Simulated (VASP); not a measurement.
Here is a VASP 6.6.1 calculation.

Contents of INCAR:

```
PREC = Accurate
ENCUT = 600
EDIFF = 1E-6
ISMEAR = 0
SIGMA = 0.02
LREAL = False
LASPH = True
NELM = 120
ALGO = Normal
ISIF = 2
LWAVE = False
LCHARG = True
GGA = PS
LELF = True
LVHAR = True
NBANDS = 11
GGA_COMPAT = False
```

The input KPOINTS:

```
Automatic mesh
0
Gamma
  6 6 6
```

Contents of POSCAR:

```
MgSe
1.0
    0.0184559013      2.9797607134      2.9577521290
    2.9797607134      0.0184559013      2.9577521290
    2.9982166146      2.9982166146     -0.0000000001
Mg Se
1 1
Direct
    0.0012030861      0.0012030861     -0.0012030861
    0.2487969139      0.2487969139      0.2512030861
```

Potentials or basis: VASP PAW PBE potentials, release 64 (Mg, Se).

Run with:

```sh
$ cat potpaw_PBE.64/Mg/POTCAR potpaw_PBE.64/Se/POTCAR > POTCAR
$ mpirun -np 1 vasp_std > vasp.out
```

(1) What does it give for the pressure?

(2) Predict the band gap on the k mesh.

## Answers

(1) -0.2 GPa.

(2) 2.47 eV.

Caveat: the cell differs from its parent crystal (strained cell); the PAW data sets were made with another functional, which shifts forces and pressure a little.

Cost: the PBEsol single point behind this (2 atoms in its input) took 16 s (wall time) on one MPI rank of Intel Xeon 6975P-C (Granite Rapids). The host was shared with other jobs.
